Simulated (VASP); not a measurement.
The system is FeO.

```
CELL_PARAMETERS angstrom
-1.60210 1.60210 2.08339
1.60210 -1.60210 2.08339
1.60210 1.60210 -2.08339
ATOMIC_POSITIONS crystal
Fe 0.00000 0.00000 0.00000
O 0.50000 0.50000 0.00000
```

Base run:

- Program: VASP 6.6.1
- Functional: PBE
- Potentials or basis: VASP PAW PBE potentials, release 64 (Fe_sv, O)
- Cutoff: 700 eV
- k mesh: 10 × 10 × 10
- Occupations: fermi-dirac, width 0.05 eV
- Spin: collinear spin, ferromagnetic start
- Starting moments: [4.5, 0.0] μB
- Fixed moment: 4.5 μB

Its results: pressure 0.1 GPa; net moment 4.50 μB per cell; site moments Fe +3.67; O +0.43 μB.

The run is repeated on the same cell with these changes: k mesh from 10 × 10 × 10 to 12 × 12 × 12; fixed moment from 4.5 μB to none. What comes out?

Pressure -9.9 GPa; net moment 4.00 μB per cell; site moments Fe +3.47; O +0.29 μB.

Caveats: a cell with one magnetic atom can't hold antiferromagnetic order, which such compounds often take; the stress differs along the axes, from -2 to 5 GPa (at least some runs); the total moment is fixed, so each spin has its own Fermi level and the state may be an excited one (at least some runs); the cell stands under tension (at least some runs).

Of two timed runs behind this (PBE single point; inputs of 2 atoms), the shorter needed 86 s of wall time and the longer 2.4 min, on one MPI rank of Intel Xeon Platinum 8488C (Sapphire Rapids). Launch command: `mpirun -np 1 vasp_std > vasp.out`. The hosts were shared, so the times are rough.
